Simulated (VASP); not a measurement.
# Nb (Im-3m) in VASP: a series of runs, part 2 of 2

VASP 6.6.1. Earlier steps stand in the parts before.

## 3. Relaxation of cell and atoms, PBEsol

This run uses another cell than the first one, of 18.26 Å³/atom.

Contents of INCAR:

```
ALGO = Normal ; EDIFF = 1E-7
EDIFFG = -0.002 ; ENCUT = 500
GGA = PS ; GGA_COMPAT = F
IBRION = 2 ; ISIF = 3
ISMEAR = 0 ; LASPH = T
LCHARG = F ; LREAL = F
LWAVE = F ; NELM = 120
NELMIN = 4 ; NSW = 100
PREC = Accurate ; SIGMA = 0.1
```

Contents of KPOINTS:

```
k-points
0
Gamma
  14 14 14
```

Contents of POSCAR:

```
Nb
1.0
   -1.6588161900      1.6588161900      1.6588161900
    1.6588161900     -1.6588161900      1.6588161900
    1.6588161900      1.6588161900     -1.6588161900
Nb
1
Direct
    0.0000000000      0.0000000000      0.0000000000
```

Potentials or basis: VASP PAW PBE potentials, release 64 (Nb_sv).

Started as:

```bash
> cat potpaw_PBE.64/Nb_sv/POTCAR > POTCAR
> mpirun -np 1 vasp_std > vasp.out
```

Wall time 34 s (1 thread of Intel Xeon 8481C, shared host); peak memory 0.16 GiB.

The run converged. Its results:

* Free energy: -10.9520 eV
* Relaxed volume: 17.50 Å³/atom
* Relaxed cell: a = 2.833 Å, b = 2.833 Å, c = 2.833 Å, α = 109.47°, β = 109.47°, γ = 109.47°
* Space group after relaxing (to 0.1 Å): Im-3m (No. 229)
* Energy gained by relaxing: 17.3 meV/atom
* Ionic steps: 4
* Pressure after relaxing: 0.0 GPa
* Band gap on the k mesh: zero (an odd number of electrons rules out a gap without spin polarisation)

The path:
| step | energy change (eV) | largest force (eV/Å) | pressure (GPa) | volume (Å³) |
| --- | --- | --- | --- | --- |
| 1 | 0.0000 | 0.0000 | -7.04 | 18.26 |
| 2 | 0.0410 | 0.0000 | 15.56 | 16.22 |
| 3 | -0.0173 | 0.0000 | -0.17 | 17.51 |
| 4 | -0.0173 | 0.0000 | -0.01 | 17.50 |

Final structure:
```yaml
crystal:
  lattice:
    - [-1.63540, 1.63540, 1.63540]
    - [1.63540, -1.63540, 1.63540]
    - [1.63540, 1.63540, -1.63540]
  atoms:
    - { symbol: Nb, position: [0.00000, 0.00000, 0.00000] }
```

Levels at points of the mesh, in eV from the Fermi level:
```csv
k point,band 3,band 4,band 5,band 6,band 7,band 8,band 9,band 10
"(0.00, 0.00, 0.00)",-29.50,-29.50,-6.04,0.34,0.34,0.34,3.35,3.35
"(0.50, 0.00, 0.00)",-29.97,-29.52,-3.88,-1.77,2.41,3.40,4.11,6.64
"(0.50, 0.50, 0.50)",-30.52,-30.52,-3.92,-3.92,5.83,5.83,5.83,9.28
```

Caveat: the PAW data sets were made with another functional, which shifts forces and pressure a little.

## 4. Single point, PBEsol

Contents of INCAR:

```
ALGO = Normal
EDIFF = 1E-6
ENCUT = 500
GGA = PS
GGA_COMPAT = False
ISIF = 2
ISMEAR = -1
LASPH = True
LCHARG = False
LREAL = False
LWAVE = False
NBANDS = 12
NELM = 120
PREC = Accurate
SIGMA = 0.15
```

Contents of KPOINTS:

```
k-points
0
Gamma
  16 16 16
```

Contents of POSCAR:

```
Nb
1.0
   -1.6370570808      1.6370570808      1.6370570808
    1.6370570808     -1.6370570808      1.6370570808
    1.6370570808      1.6370570808     -1.6370570808
Nb
1
Direct
    0.0000000000      0.0000000000      0.0000000000
```

Potentials or basis: VASP PAW PBE potentials, release 64 (Nb_sv).

Started as:

```bash
> cat potpaw_PBE.64/Nb_sv/POTCAR > POTCAR
> mpirun -np 1 vasp_std > vasp.out
```

OUTCAR:

```text
EDIFF = 1E-6
   ENCUT = 500
   GGA = PS
   ISIF = 2
   ISMEAR = -1
   LASPH = True
   LREAL = False
   NELM = 120
   PREC = Accurate

 ion  position               nearest neighbor table
   1  0.000  0.000  0.000-

  LATTYP: Found a body centered cubic cell.
 ALAT       =     3.2741141616

  Lattice vectors:

 A1 = (  -1.6370570808,   1.6370570808,   1.6370570808)
 A2 = (   1.6370570808,  -1.6370570808,   1.6370570808)
 A3 = (   1.6370570808,   1.6370570808,  -1.6370570808)
[... 537 lines left out ...]
     11      24.7065      0.00000
     12      26.3833      0.00000

 [... further k-points ...]

------------------------ aborting loop because EDIFF is reached ----------------------------------------

  FORCE on cell =-STRESS in cart. coord.  units (eV):
  Direction    XX          YY          ZZ          XY          YZ          ZX
  --------------------------------------------------------------------------------------
  -------------------------------------------------------------------------------------
  Total       -0.0401100     -0.0401100     -0.0401100      0.0000000      0.0000000      0.0000000
  in kB       -3.6619446     -3.6619446     -3.6619446      0.0000000      0.0000000      0.0000000
  external PRESSURE =      -3.6619446 kB  Pullay stress =       0.0000000 kB

 VOLUME and BASIS-vectors are now :
 -----------------------------------------------------------------------------
  energy-cutoff  :      500.00
  volume of cell :       17.55
      direct lattice vectors                 reciprocal lattice vectors
    -1.637057081  1.637057081  1.637057081     0.000000000  0.305426125  0.305426125
     1.637057081 -1.637057081  1.637057081     0.305426125  0.000000000  0.305426125
     1.637057081  1.637057081 -1.637057081     0.305426125  0.305426125  0.000000000

 POSITION                                       TOTAL-FORCE (eV/Angst)
 -----------------------------------------------------------------------------------
      0.00000      0.00000      0.00000        -0.000000      0.000000     -0.000000
 -----------------------------------------------------------------------------------
    total drift:                                0.000000      0.000000      0.000000

  FREE ENERGIE OF THE ION-ELECTRON SYSTEM (eV)
  ---------------------------------------------------
  free  energy   TOTEN  =       -11.0050464520 eV

  energy  without entropy=      -10.9072105081  energy(sigma->0) =      -10.95612848
```

OSZICAR:

```text
N       E                     dE             d eps       ncg     rms          rms(c)
DAV:   1     0.112965697946E+03    0.11297E+03   -0.71377E+03  3504   0.105E+03
DAV:   2    -0.680776473970E+01   -0.11977E+03   -0.11541E+03  3720   0.385E+02
DAV:   3    -0.112305958360E+02   -0.44228E+01   -0.42446E+01  5112   0.639E+01
DAV:   4    -0.114650129544E+02   -0.23442E+00   -0.23281E+00  4872   0.135E+01
DAV:   5    -0.114729930861E+02   -0.79801E-02   -0.79774E-02  5036   0.203E+00    0.765E+00
DAV:   6    -0.110526512290E+02    0.42034E+00   -0.62164E-01  5632   0.987E+00    0.269E+00
DAV:   7    -0.110007584368E+02    0.51893E-01   -0.18675E-01  5740   0.533E+00    0.948E-01
DAV:   8    -0.110049930464E+02   -0.42346E-02   -0.12551E-02  4096   0.146E+00    0.383E-02
DAV:   9    -0.110050358644E+02   -0.42818E-04   -0.86503E-04  5592   0.275E-01    0.383E-02
DAV:  10    -0.110050502913E+02   -0.14427E-04   -0.19554E-05  4180   0.532E-02    0.149E-02
DAV:  11    -0.110050466253E+02    0.36660E-05   -0.59100E-06  4644   0.407E-02    0.299E-03
DAV:  12    -0.110050464520E+02    0.17333E-06   -0.21981E-07  2504   0.609E-03
   1 F= -.11005046E+02 E0= -.10956128E+02  d E =-.978359E-01
```

stdout:

```text
POSCAR found type information on POSCAR Nb
 POSCAR found :  1 types and       1 ions
 scaLAPACK will be used
 -----------------------------------------------------------------------------
|                                                                             |
|                                                                             |
|     You enforced a specific xc type in the INCAR file but a different       |
|     I HOPE YOU KNOW WHAT YOU ARE DOING!                                     |
|                                                                             |
 -----------------------------------------------------------------------------

 LDA part: xc-table for (Slater+PW92), standard interpolation
 POSCAR, INCAR and KPOINTS ok, starting setup
 FFT: planning ... GRIDC
 FFT: planning ... GRID_SOFT
 FFT: planning ... GRID
 WAVECAR not read
 entering main loop
```

Wall time 17 s (1 thread of Intel Xeon 8481C, shared host); peak memory 0.16 GiB.

Results:

```
Free energy            : -11.0050 eV
Pressure               : -0.4 GPa
Band gap on the k mesh : zero (an odd number of electrons rules out a gap without spin polarisation)
```

Levels at points of the mesh, in eV from the Fermi level:
| k point | band 2 | band 3 | band 4 | band 5 | band 6 | band 7 | band 8 | band 9 | band 10 | band 11 |
| --- | --- | --- | --- | --- | --- | --- | --- | --- | --- | --- |
| (0.00, 0.00, 0.00) | -29.52 | -29.52 | -29.52 | -6.06 | 0.32 | 0.32 | 0.32 | 3.32 | 3.32 | 14.25 |
| (0.50, 0.00, 0.00) | -31.01 | -29.99 | -29.54 | -3.89 | -1.78 | 2.37 | 3.37 | 4.08 | 6.60 | 11.66 |
| (0.50, 0.50, 0.50) | -30.54 | -30.54 | -30.54 | -3.93 | -3.93 | 5.79 | 5.79 | 5.79 | 9.24 | 9.24 |

Caveat: the PAW data sets were made with another functional, which shifts forces and pressure a little.

## 5. Summary

```tsv
task	cell	k mesh	smearing	gap on the mesh (eV)	pressure (GPa)	relaxed volume (Å³/atom)
relaxation of cell and atoms	relaxed from a = 2.834 Å, angles 109.5°, 1 atom	16 × 16 × 16	fermi-dirac 0.15 eV	none	0.0	17.51
relaxation of cell and atoms	relaxed from a = 2.873 Å, angles 109.5°, 1 atom	14 × 14 × 14	gaussian 0.1 eV	none	0.0	17.50
single point	a = 2.835 Å, angles 109.5°, 1 atom	16 × 16 × 16	fermi-dirac 0.15 eV	none	-0.4	-
```

Alike in all rows: level PBEsol; potentials or basis VASP PAW PBE potentials, release 64 (Nb_sv); no spin polarisation; cutoff (eV) 500.

Caveats: the PAW data sets were made with another functional, which shifts forces and pressure a little.

Total energies depend on the potentials used, so only differences within one code and one set of settings carry meaning.
